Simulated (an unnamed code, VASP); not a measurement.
## V in VASP and in the unnamed code

INCAR

```
SYSTEM = V
PREC = Accurate
ENCUT = 520
EDIFF = 1E-6
ISMEAR = -1
SIGMA = 0.1
LREAL = .False.
LASPH = .True.
NELM = 60
ALGO = Normal
ISIF = 2
LWAVE = .False.
LCHARG = .False.
GGA = PE
NBANDS = 26
```

KPOINTS

```
regular mesh
0
Gamma
  11 11 17
  0 0 0
```

POSCAR

```
V
1.0
    4.5684636296      0.0000000000      0.0000000000
   -2.2842318148      3.9564055595      0.0000000000
    0.0000000000      0.0000000000      2.4521057965
V
3
Direct
    1.0000000000      1.0000000000      0.0000000000
    0.3333333333      0.6666666667      0.5000000000
    0.6666666667      0.3333333333      0.5000000000
```

Input for the unnamed code:

```yaml
crystal:
  lattice:
    - [4.5684636296, 0.0, 0.0]
    - [-2.2842318148, 3.9564055595, 0.0]
    - [0.0, 0.0, 2.4521057965]
  atoms:
    - { symbol: V, position: [1.0, 1.0, 0.0] }
    - { symbol: V, position: [0.3333333333, 0.6666666667, 0.5] }
    - { symbol: V, position: [0.6666666667, 0.3333333333, 0.5] }
hamiltonian:
  xc: pbe
  pseudopotentials:
    kind: paw
    paw:
      V: "pseudopotentials/V.paw"
basis:
  ecutwfc: 420
  fft_grid_basis: typed
kpoints:
  mp_grid: { grid: [11, 11, 17], shift: [0, 0, 0] }
magnetization:
  spin_polarized: false
scf:
  occupations: { method: fermi_dirac, width: 0.1 }
output:
  stress: true
```

Alike in both runs: task single point; functional PBE; k mesh 11 × 11 × 17; occupations fermi-dirac, width 0.1 eV; no spin polarisation.

```csv
,VASP,unnamed code
version,VASP 6.6.1,unnamed code
potentials or method,"VASP PAW PBE potentials, release 64 (V_sv)","plane waves (420 eV) with PAW, scalar-relativistic"
plane-wave cutoff (eV),520,420
valence electrons in the cell,39,39
```

VASP gave:

```
pressure (GPa)                                                : -11.4
traceless stress, the component that is largest in VASP (GPa) : -0.10
```

Problem. Which values does the unnamed code return?

Solution. Pressure (GPa): -11.6; traceless stress, the component that is largest in VASP (GPa): -0.23.
